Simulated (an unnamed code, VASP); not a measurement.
NaLa in VASP and in the unnamed code

Contents of INCAR:

```
PREC = Accurate
ENCUT = 500
EDIFF = 1E-6
ISMEAR = 1
SIGMA = 0.1
LREAL = False
LASPH = True
NELM = 200
ALGO = Normal
ISIF = 2
LWAVE = False
LCHARG = True
GGA = PS
IVDW = 12
LELF = True
LVHAR = True
NBANDS = 16
GGA_COMPAT = False
LMAXMIX = 6
```

File KPOINTS:

```
regular mesh
0
Gamma
  7 7 4
```

POSCAR

```
NaLa
1.0
    3.6537071132      0.0000000000      0.0000000000
   -1.8268530500      3.1642031999      0.0000000000
    0.0000000000      0.0000000000      6.5691047056
Na La
1 1
Direct
    0.0000000000      0.0000000000      0.0000000000
    0.3333333333      0.6666666667      0.5000000000
```

Input for the unnamed code:

```yaml
crystal:
  lattice:
    - [3.653707113185918, 0.0, 0.0]
    - [-1.8268530500132572, 3.1642031998678144, 0.0]
    - [0.0, 0.0, 6.569104705619996]
  atoms:
    - { symbol: Na, position: [0.0, 0.0, 0.0] }
    - { symbol: La, position: [0.3333333333333333, 0.6666666666666666, 0.5] }
basis:
  ecutwfc: 476.19925930478996
kpoints:
  mp_grid:
    grid: [7, 7, 4]
hamiltonian:
  xc: pbesol
  dispersion: d3bj
scf:
  mixing:
    algorithm: broyden
    beta: 0.5
  occupations:
    method: methfessel_paxton
    width: 0.1
output:
  stress: true
```

Alike in both runs: task single point; functional PBEsol; dispersion D3(BJ); k mesh 7 × 7 × 4; occupations methfessel-paxton of order 1, width 0.1 eV; no spin polarisation.

|  | VASP | unnamed code |
| --- | --- | --- |
| version | VASP 6.6.1 | unnamed code |
| potentials or method | VASP PAW PBE potentials, release 64 (Na_pv, La), cutoff 500 eV | plane waves, PAW |
| valence electrons in the cell | 18 | 20 |

|  | VASP | unnamed code | unnamed code less VASP |
| --- | --- | --- | --- |
| pressure (GPa) | -3.1 | -3.1 | 0.00 |
| traceless stress, the component that is largest in VASP (GPa) | 0.74 | 0.75 | +0.008 |

VASP's potentials were made for PBE, not for PBEsol. VASP's potentials hold 18 valence electrons a cell and the unnamed code's 20, so a difference there can come from the potentials and not from the codes.

Neither program's run includes spin-orbit coupling.
